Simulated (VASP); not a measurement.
# As2Se (P6_3/mmc) in VASP: a series of runs

The runs below take As2Se through relaxation of cell and atoms, single point, with PBE.

Program: VASP 6.6.1. These are calculated values, not measurements. Logs are shortened: lines on timing, memory, paths and dates and some standing lists are left out, and cuts for length are marked.

### Step 1. The cell of the first run

Symmetry: P6_3/mmc, No. 194, hexagonal system. The conventional cell has a = 4.859 Å, b = 4.859 Å, c = 7.686 Å, α = 90.00°, β = 90.00°, γ = 120.00°. Within 3.8 Å of As (site symmetry 3m) lie 4 As at 2.89 to 3.14 Å and 6 Se at 3.21 to 3.61 Å. Se (site symmetry -6m2) has 12 As at 3.21 to 3.61 Å and 2 Se at 3.84 Å within 4.2 Å.

The cell was generated, and may not be a known phase.

### Step 2. Relaxation of cell and atoms, PBE

The input, INCAR:

```
  ALGO = Normal
  EDIFF = 1E-7
  EDIFFG = -0.08
  ENCUT = 500
  GGA = PE
  GGA_COMPAT = F
  IBRION = 2
  ISIF = 3
  ISMEAR = 0
  LASPH = T
  LCHARG = F
  LREAL = F
  LWAVE = F
  NELM = 120
  NELMIN = 4
  NSW = 36
  PREC = Accurate
  SIGMA = 0.2
```

The input, KPOINTS:

```
k-points
0
Gamma
  4 4 2
```

The input, POSCAR:

```
As2Se
1.0
    4.8594927600      0.0000000000      0.0000000000
   -2.4297463800      4.2084441800      0.0000000000
    0.0000000000      0.0000000000      7.6863012200
As Se
4 2
Direct
    0.3333333300      0.6666666700      0.4540000000
    0.6666666700      0.3333333300      0.9540000000
    0.3333333300      0.6666666700      0.0460000000
    0.6666666700      0.3333333300      0.5460000000
    0.0000000000      0.0000000000      0.2500000000
    0.0000000000      0.0000000000      0.7500000000
```

Potentials or basis: VASP PAW PBE potentials, release 64 (As, Se).

Launch:

```console
$ cat potpaw_PBE.64/As/POTCAR potpaw_PBE.64/Se/POTCAR > POTCAR
$ mpirun -np 1 vasp_std > vasp.out
```

OUTCAR:

```text
EDIFF = 1E-7
   EDIFFG = -0.08
   ENCUT = 500
   GGA = PE
   IBRION = 2
   ISIF = 3
   ISMEAR = 0
   LASPH = T
   LREAL = F
   NELM = 120
   NELMIN = 4
   NSW = 36
   PREC = Accurate

 ion  position               nearest neighbor table
   1  0.333  0.667  0.454-   4 2.89   4 2.89   4 2.89
   2  0.667  0.333  0.954-   3 2.89   3 2.89   3 2.89
   3  0.333  0.667  0.046-   2 2.89   2 2.89   2 2.89
   4  0.667  0.333  0.546-   1 2.89   1 2.89   1 2.89
   5  0.000  0.000  0.250-
   6  0.000  0.000  0.750-

  LATTYP: Found a hexagonal cell.
 ALAT       =     4.8594927600
 C/A-ratio  =     1.5817085444

  Lattice vectors:

 A1 = (   4.8594927600,   0.0000000000,   0.0000000000)
 A2 = (  -2.4297463800,   4.2084441800,   0.0000000000)
 A3 = (   0.0000000000,   0.0000000000,   7.6863012200)

Analysis of symmetry for initial positions (statically):
=====================================================================
 Subroutine PRICEL returns:
 Original cell was already a primitive cell.

 Routine SETGRP: Setting up the symmetry group for a
 hexagonal supercell.

 Subroutine GETGRP returns: Found 24 space group operations
 (whereof 12 operations were pure point group operations)
 out of a pool of 24 trial point group operations.

The static configuration has the point symmetry D_3d.
 The point group associated with its full space group is D_6h.

Analysis of symmetry for dynamics (positions and initial velocities):
=====================================================================
 Subroutine PRICEL returns:
 Original cell was already a primitive cell.

 Routine SETGRP: Setting up the symmetry group for a
 hexagonal supercell.

 Subroutine GETGRP returns: Found 24 space group operations
 (whereof 12 operations were pure point group operations)
 out of a pool of 24 trial point group operations.

The dynamic configuration has the point symmetry D_3d.
 The point group associated with its full space group is D_6h.

 Subroutine INISYM returns: Found 24 space group operations
 (whereof 12 operations are pure point group operations),
 and found     1 'primitive' translations

----------------------------------------------------------------------------------------

                                     Primitive cell

  volume of cell :     157.1918

  direct lattice vectors                    reciprocal lattice vectors
     4.859492760  0.000000000  0.000000000     0.205782794  0.118808752  0.000000000
    -2.429746380  4.208444180  0.000000000     0.000000000  0.237617504  0.000000000
     0.000000000  0.000000000  7.686301220     0.000000000  0.000000000  0.130101589

  length of vectors
     4.859492760  4.859492760  7.686301220     0.237617504  0.237617504  0.130101589

  position of ions in fractional coordinates (direct lattice)
     0.333333330  0.666666670  0.454000000
     0.666666670  0.333333330  0.954000000
     0.333333330  0.666666670  0.046000000
     0.666666670  0.333333330  0.546000000
     0.000000000  0.000000000  0.250000000
     0.000000000  0.000000000  0.750000000

  ion indices of the primitive-cell ions
   primitive index   ion index
                 1           1
                 2           2
                 3           3
                 4           4
                 5           5
                 6           6

----------------------------------------------------------------------------------------

 KPOINTS: k-points

Automatic generation of k-mesh.
 Grid dimensions read from file:
 generate k-points for:    4    4    2

 Generating k-lattice:

  Cartesian coordinates                     Fractional coordinates (reciprocal lattice)
     0.051445699  0.029702188  0.000000000     0.250000000  0.000000000  0.000000000
     0.000000000  0.059404376  0.000000000     0.000000000  0.250000000  0.000000000
     0.000000000  0.000000000  0.065050794     0.000000000  0.000000000  0.500000000

  Length of vectors
     0.059404376  0.059404376  0.065050794

  Shift w.r.t. Gamma in fractional coordinates (k-lattice)
     0.000000000  0.000000000  0.000000000

 Subroutine IBZKPT returns following result:
 ===========================================

 Found      8 irreducible k-points:

 Following reciprocal coordinates:
            Coordinates               Weight
  0.000000  0.000000  0.000000      1.000000
  0.250000  0.000000  0.000000      6.000000
  0.500000  0.000000  0.000000      3.000000
  0.250000  0.250000  0.000000      6.000000
  0.000000  0.000000  0.500000      1.000000
  0.250000  0.000000  0.500000      6.000000
  0.500000  0.000000  0.500000      3.000000
  0.250000  0.250000  0.500000      6.000000
   k-points           NKPTS =      8   k-points in BZ     NKDIM =      8   number of bands    NBANDS=     20
   number of dos      NEDOS =    301   number of ions     NIONS =      6
   total plane-waves  NPLWV =  72576
   dimension x,y,z NGX =    36 NGY =   36 NGZ =   56
   dimension x,y,z NGXF=    72 NGYF=   72 NGZF=  112
   ions per type =               4   2
   NGX,Y,Z   is equivalent  to a cutoff of  12.32, 12.32, 12.11 a.u.
   NGXF,Y,Z  is equivalent  to a cutoff of  24.63, 24.63, 24.22 a.u.
 SYSTEM =  unknown system
   PREC   = accura    normal or accurate (medium, high low for compatibility)
   ISTART =      0    job   : 0-new  1-cont  2-samecut
   ICHARG =      2    charge: 1-file 2-atom 10-const
   ISPIN  =      1    spin polarized calculation?
   LNONCOLLINEAR =      F non collinear calculations
   LSORBIT =      F    spin-orbit coupling
   LASPH  =      T    aspherical Exc in radial PAW
   ENCUT  =  500.0 eV  36.75 Ry    6.06 a.u.   8.86  8.86 14.01*2*pi/ulx,y,z
   NELM   =    120;   NELMIN=  4; NELMDL= -5     # of ELM steps
   EDIFF  = 0.1E-06   stopping-criterion for ELM
   LREAL  =      F    real-space projection
   EDIFFG = -.8E-01   stopping-criterion for IOM
   NSW    =     36    number of steps for IOM
   IBRION =      2    ionic relax: 0-MD 1-quasi-New 2-CG
   NFREE  =      1    steps in history (QN), initial steepest desc. (CG)
   ISIF   =      3    stress and relaxation
   ISYM   =      2    0-nonsym 1-usesym 2-fastsym
   POTIM  = 0.5000    time-step for ionic-motion
   TEBEG  =    0.0;   TEEND  =   0.0 temperature during run
   PSTRESS=    0.0 pullay stress
   NELECT =      32.0000    total number of electrons
   NUPDOWN=      -1.0000    fix difference up-down
   EMIN   =  10.00;   EMAX   =-10.00  energy-range for DOS
   EFERMI =   0.00;   METHOD = LEGACY
   ISMEAR =     0;   SIGMA  =   0.20  broadening in eV -4-tet -1-fermi 0-gaus
   EFERMI_NEDOS =   21; number of points for ismear=-14 and -15
   IALGO  =     38    algorithm
   IMIX   =      4    mixing-type and parameters
     AMIX     =   0.40;   BMIX     =  1.00
     AMIX_MAG =   1.60;   BMIX_MAG =  1.00
  volume/ion in A,a.u.               =      26.20       176.80
  Fermi-wavevector in a.u.,A,eV,Ry     =   0.963049  1.819898 12.618894  0.927463
  Thomas-Fermi vector in A             =   2.092560
   LORBIT       =      0    0 simple, 1 ext, 2 COOP (PROOUT), +10 PAW based schemes
   GGA     = PE    functional components
   LHFCALC =     F    Hartree Fock is set to
   AEXX    =    0.0000 exact exchange contribution
   IVDW    =     0    specifies the selected vdW correction
   LEPSILON=     F    determine dielectric tensor
   LRPA    =     F    only Hartree local field effects (RPA)
 conjugate gradient relaxation of ions
 non-spin polarized calculation
 Gauss-broadening in eV      SIGMA  =   0.20
  energy-cutoff  :      500.00
  volume of cell :      157.19
 maximum number of plane-waves:      4036
 NGX is ok and might be reduce to    36

--------------------------------------- Ionic step        1  -------------------------------------------

 number of electron      31.9999997 magnetization

 Free energy of the ion-electron system (eV)
  ---------------------------------------------------
  ext. energy  EPLUGINS =         0.00000000
  ---------------------------------------------------
  free energy    TOTEN  =       -22.56014651 eV

  energy without entropy =      -22.47806804  energy(sigma->0) =      -22.51910727

------------------------ aborting loop because EDIFF is reached ----------------------------------------

  FORCE on cell =-STRESS in cart. coord.  units (eV):
  Direction    XX          YY          ZZ          XY          YZ          ZX
  --------------------------------------------------------------------------------------
  -------------------------------------------------------------------------------------
  Total      -10.5332869    -10.5332869     -7.1442909      0.0000000      0.0000000      0.0000000
  in kB     -107.3605145   -107.3605145    -72.8181766      0.0000000      0.0000000      0.0000000
  external PRESSURE =     -95.8464019 kB  Pullay stress =       0.0000000 kB
[... 101 lines left out ...]
  FREE ENERGIE OF THE ION-ELECTRON SYSTEM (eV)
  ---------------------------------------------------
  free  energy   TOTEN  =       -23.6994511350 eV

  energy  without entropy=      -23.6301019149  energy(sigma->0) =      -23.66477652

[... ionic steps 4 to 9 ...]

--------------------------------------- Ionic step       10  -------------------------------------------

 number of electron      32.0000001 magnetization

------------------------ aborting loop because EDIFF is reached ----------------------------------------

  FORCE on cell =-STRESS in cart. coord.  units (eV):
  Direction    XX          YY          ZZ          XY          YZ          ZX
  --------------------------------------------------------------------------------------
  -------------------------------------------------------------------------------------
  Total       -1.0138912     -1.0138912      0.2079972      0.0000000     -0.0000000     -0.0000000
  in kB      -12.3261703    -12.3261703      2.5286828      0.0000000     -0.0000000     -0.0000000
  external PRESSURE =      -7.3745526 kB  Pullay stress =       0.0000000 kB
[... 25 lines left out ...]
  energy  without entropy=      -23.8576789238  energy(sigma->0) =      -23.90312013

--------------------------------------- Ionic step       11  -------------------------------------------

 number of electron      32.0000001 magnetization

 E-fermi :   4.7539     XC(G=0):  -9.9964

 val. band max:        4.6889170373   @ k =   0.2500   0.2500   0.5000
 cond. band min:       4.9096853413   @ k =   0.2500   0.0000   0.5000
 fundamental gap:      0.2207683040
 Fermi energy:         4.7538883016

 k-point     1 :       0.0000    0.0000    0.0000
  band No.  band energies     occupation
      1     -10.1060      2.00000
      2      -8.6942      2.00000
      3      -7.1181      2.00000
      4      -5.4534      2.00000
      5      -4.0317      2.00000
      6      -2.4004      2.00000
[... 12 lines left out ...]
     19       5.8315      0.00000
[... 197 lines left out ...]
  energy  without entropy=      -23.8581542095  energy(sigma->0) =      -23.90337263

--------------------------------------- Ionic step       12  -------------------------------------------

 number of electron      32.0000002 magnetization

 Free energy of the ion-electron system (eV)
  ---------------------------------------------------
  ext. energy  EPLUGINS =         0.00000000
  ---------------------------------------------------
  free energy    TOTEN  =       -23.95930858 eV

  energy without entropy =      -23.84542418  energy(sigma->0) =      -23.90236638

 E-fermi :   4.8977     XC(G=0): -10.0272

 val. band max:        4.8576684231   @ k =   0.2500   0.2500   0.5000
 cond. band min:       4.9809790175   @ k =   0.2500   0.0000   0.5000
 fundamental gap:      0.1233105943
 Fermi energy:         4.8977350496

 k-point     1 :       0.0000    0.0000    0.0000
  band No.  band energies     occupation
      1     -10.1159      2.00000
      2      -8.7948      2.00000
      3      -7.1456      2.00000
      4      -5.3019      2.00000
      5      -3.7248      2.00000
      6      -2.3835      2.00000
[... 12 lines left out ...]
     19       5.9301      0.00000
[... 193 lines left out ...]
  FREE ENERGIE OF THE ION-ELECTRON SYSTEM (eV)
  ---------------------------------------------------
  free  energy   TOTEN  =       -23.9593085817 eV

  energy  without entropy=      -23.8454241817  energy(sigma->0) =      -23.90236638

 reached required accuracy - stopping structural energy minimisation
```

Wall time 4 min (1 thread of Intel Xeon (Emerald Rapids), shared host); peak memory 0.27 GiB.

Results:

```yaml
Free_energy: -23.9593 eV
Relaxed_volume: 21.76 Å³/atom
Relaxed_cell: a = 4.439 Å, b = 4.439 Å, c = 7.651 Å, α = 90.00°, β = 90.00°, γ = 120.00°
Space_group_after_relaxing_to_0.1_Å: P6_3/mmc (No. 194)
Energy_gained_by_relaxing: 233.2 meV/atom
Ionic_steps: 12
Pressure_after_relaxing: 0.3 GPa
Largest_force_after_relaxing: 0.047 eV/Å
Band_gap_on_the_k_mesh: zero (bands 16 and 17 overlap by 1.64 eV)
```

Forces on the atoms (eV/Å):
```
As   0.000  0.000  0.047
As   0.000  0.000  0.047
As   0.000  0.000 -0.047
As   0.000  0.000 -0.047
Se   0.000  0.000  0.000
Se   0.000  0.000  0.000
```

The path:
```csv
step,energy change (eV),largest force (eV/Å),pressure (GPa),volume (Å³)
1,0.0000,0.4475,-9.58,157.19
2,-1.1233,0.4061,1.95,124.13
3,-1.1393,0.4024,0.24,126.93
4,-1.1390,0.4018,-0.08,127.50
5,-1.1697,0.4128,-0.10,127.53
6,-1.2592,0.3717,-0.03,127.64
7,-1.3607,0.1669,1.06,127.85
8,-1.3569,0.1838,0.50,127.78
9,-1.3651,0.0295,0.76,127.82
10,-1.3884,0.0303,-0.74,131.79
11,-1.3884,0.0284,-0.70,131.67
12,-1.3992,0.0470,0.33,130.55
```

Final structure:
```
CELL_PARAMETERS angstrom
4.43887 0.00000 0.00000
-2.21944 3.84417 0.00000
0.00000 0.00000 7.65051
ATOMIC_POSITIONS crystal
As 0.33333 0.66667 0.42196
As 0.66667 0.33333 0.92196
As 0.33333 0.66667 0.07804
As 0.66667 0.33333 0.57804
Se 0.00000 0.00000 0.25000
Se 0.00000 0.00000 0.75000
```

Levels at points of the mesh, in eV from the Fermi level:
| k point | band 13 | band 14 | band 15 | band 16 | band 17 | band 18 | band 19 | band 20 |
| --- | --- | --- | --- | --- | --- | --- | --- | --- |
| (0.00, 0.00, 0.00) | -1.71 | -1.66 | -1.64 | -1.51 | -1.32 | -1.32 | 1.03 | 1.03 |
| (0.50, 0.00, 0.00) | -2.06 | -1.73 | 0.23 | 0.32 | 0.96 | 1.12 | 2.19 | 3.89 |
| (0.00, 0.00, 0.50) | -1.74 | -1.74 | -1.74 | -1.74 | -0.94 | -0.94 | 2.23 | 2.23 |
| (0.50, 0.00, 0.50) | -1.51 | -1.51 | -0.67 | -0.67 | 1.25 | 1.25 | 3.15 | 3.15 |

Caveat: the k points lie up to 0.41 Å⁻¹ apart in the final cell, too coarse for converged energies and pressures of a metal; the volume moved by over 15 % at a fixed basis, so the end points are rough; the relaxation stopped at a loose force limit of 0.08 eV/Å, so its end isn't a converged minimum.

[end of part 1 of 2]

The gap in the log of VASP goes by the Fermi energy; the results here count the filled bands.